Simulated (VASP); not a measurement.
A run of VASP 6.6.1:

The input INCAR:

```
SYSTEM = Si2W
PREC     = Accurate       ! precision mode
ENCUT    = 600            ! plane-wave cutoff, eV
EDIFF    = 1E-7           ! SCF threshold, eV
ISMEAR   = -1             ! smearing method
SIGMA    = 0.1            ! smearing width, eV
LREAL    = .FALSE.        ! projectors in reciprocal space
LASPH    = .TRUE.         ! aspherical terms in the spheres
NELM     = 100            ! most SCF steps
ALGO     = Normal         ! electronic algorithm
ISIF     = 4              ! what is computed and relaxed
LWAVE    = .FALSE.        ! write WAVECAR
LCHARG   = .FALSE.        ! write CHGCAR
GGA      = PE             ! functional
IBRION   = 2              ! ionic algorithm
NSW      = 50             ! ionic steps
EDIFFG   = -0.005         ! ionic threshold
```

KPOINTS

```
regular mesh
0
G
  14 14 14
  0 0 0
```

The input POSCAR:

```
Si2W
1.0
   -1.4986162145      1.4986162145      3.6528451522
    1.4986162145     -1.4986162145      3.6528451522
    1.4986162145      1.4986162145     -3.6528451522
W Si
1 2
Direct
    0.0000000000      0.0000000000      0.0000000000
    0.3345059879      0.3345059879      0.0000000000
   -0.3345059879     -0.3345059879      0.0000000000
```

Potentials or basis: VASP PAW PBE potentials, release 64 (W_sv, Si).

Launch:

```console
$ cat potpaw_PBE.64/W_sv/POTCAR potpaw_PBE.64/Si/POTCAR > POTCAR
$ mpirun -np 1 vasp_std > vasp.out
```

Hardware: 1 thread of Intel(R) Xeon(R) Platinum 8488C (Sapphire Rapids), with other jobs on the host.

Q: How long does it take, and how much memory?

A: Wall time 14 min on 1 thread of Intel(R) Xeon(R) Platinum 8488C (Sapphire Rapids), with other jobs on the host, peak memory 0.32 GiB. Counts: scf iterations 49, k points 244, ion steps 7.
